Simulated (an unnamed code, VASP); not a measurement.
Mg4S in VASP and in the unnamed code

```
Mg S
1.0
     6.48777    0.00000   -0.01116
     0.00000    5.27291    0.00000
    -1.76531    0.00000    6.57460
Mg S
8 2
Cartesian
  5.6079 3.9547 0.0341
  -0.2503 1.3182 3.6142
  -0.8855 1.3182 6.5293
  4.9728 3.9547 2.9493
  0.5480 3.9547 5.4397
  3.0856 1.3182 4.5489
  4.1745 1.3182 1.1237
  1.6368 3.9547 2.0146
  1.8601 1.3182 2.2613
  2.8624 3.9547 4.3021
```

Change from the starting cell: the structure that the rattled cell fell into.

Alike in both runs: functional PBE; k mesh 6 × 8 × 6; occupations gaussian, width 0.1 eV; no spin polarisation.

The unnamed code relaxed the structure, and its values are those at the end. VASP's run is a single point on that final structure, the one shown.

|  | VASP | unnamed code |
| --- | --- | --- |
| version | VASP 6.6.1 | unnamed code |
| potentials or method | VASP PAW PBE potentials, release 64 (Mg, S) | scalar-relativistic, plane waves, PAW |
| plane-wave cutoff (eV) | 520 | 420 |
| valence electrons in the cell | 28 | 92 |

VASP gave:

- gap on the k mesh at the Fermi level (eV): none
- pressure (GPa): -0.1

**Question.** Estimate the unnamed code's values.

**Answer.** gap on the k mesh at the Fermi level (eV): none; pressure (GPa): 0.0.

A gap of «none» marks a metal or a gap that the smearing closes. With one functional, cell and mesh, what is left measures potentials, basis and numerics. VASP's potentials hold 28 valence electrons a cell and the unnamed code's 92, so a difference there can come from the potentials and not from the codes.

How long it took:

- unnamed code: 85 s of wall time on 1 thread of an AMD EPYC 9R45 (Zen 5), started by `dft run input.yaml --threads 1 --pin off --max-ram 2560MiB --backend cpu --events-out ev --progress --plain --runs-dir out`.

Each run was timed once on a shared host, so it is rough. The unnamed code's time covers its whole relaxation, of 5 steps. The unnamed code was a development build. These times show the scale of the cost.
